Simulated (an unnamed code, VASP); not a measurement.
## CdTe: VASP beside the unnamed code

File INCAR:

```
SYSTEM = CdTe
  PREC = Accurate
  ENCUT = 520
  EDIFF = 1E-6
  ISMEAR = 0
  SIGMA = 0.05
  LREAL = .False.
  LASPH = .True.
  NELM = 150
  ALGO = Normal
  ISIF = 2
  LWAVE = .False.
  LCHARG = .False.
  MAGMOM = 0 0 0 0 0 0
  LORBIT = 11
  LSORBIT = .True.
  GGA_COMPAT = .False.
  LORBMOM = .True.
  GGA = PE
  NBANDS = 30
```

File KPOINTS:

```
Automatic mesh
0
Gamma
  10 10 10
  0 0 0
```

Contents of POSCAR:

```
CdTe
1.0
    0.0000000000      3.3313920376      3.3313920376
    3.3313920376      0.0000000000      3.3313920376
    3.3313920376      3.3313920376      0.0000000000
Cd Te
1 1
Direct
    0.0000000000      0.0000000000      0.0000000000
    0.2500000000      0.2500000000      0.2500000000
```

Input for the unnamed code:

```yaml
crystal:
  lattice:
    - [0.0, 3.3313920376, 3.3313920376]
    - [3.3313920376, 0.0, 3.3313920376]
    - [3.3313920376, 3.3313920376, 0.0]
  atoms:
    - { symbol: Cd, position: [0.0, 0.0, 0.0] }
    - { symbol: Te, position: [0.25, 0.25, 0.25] }
basis:
  ecutwfc: 420
  ecutrho_ratio: 4
kpoints:
  mp_grid: { grid: [10, 10, 10] }
hamiltonian:
  xc: pbe
scf:
  occupations: { method: gaussian, width: 0.05 }
output:
  forces: true
  stress: true
  eigenvalues: true
  populations: true
magnetization:
  noncollinear: true
  spin_orbit: true
```

Alike in both runs: task single point; functional PBE; k mesh 10 × 10 × 10; occupations gaussian, width 0.05 eV; non-collinear spin, spin-orbit coupling.

|  | VASP | unnamed code |
| --- | --- | --- |
| version | VASP 6.6.1 | unnamed code |
| potentials or method | VASP PAW PBE potentials, release 64 (Cd, Te) | plane waves, PAW |
| plane-wave cutoff (eV) | 520 | 420 |
| valence electrons in the cell | 18 | 36 |

```csv
,VASP,unnamed code,unnamed code less VASP
pressure (GPa),-0.5,-0.6,-0.12
```

The functional is the same, so the differences come from potentials, cutoffs and numerics. VASP's potentials hold 18 valence electrons a cell and the unnamed code's 36, so a difference there can come from the potentials and not from the codes.

Run times:

|  | VASP | unnamed code |
| --- | --- | --- |
| wall time | not given | 11 s |
| run on | 1 core | 4 threads |
| processor | Intel Xeon Platinum 8259CL (Skylake/Cascade Lake) | Arm Neoverse V1 |
| launch command | `mpirun -np 1 vasp_ncl > vasp.out` | `dft run input.yaml --threads 4 --pin off --max-ram 7168MiB --backend cpu --events-out ev --progress --plain --runs-dir out` |

Each run was timed once on a shared host, so it is rough. A run may also have computed things that aren't shown. The unnamed code was a development build.
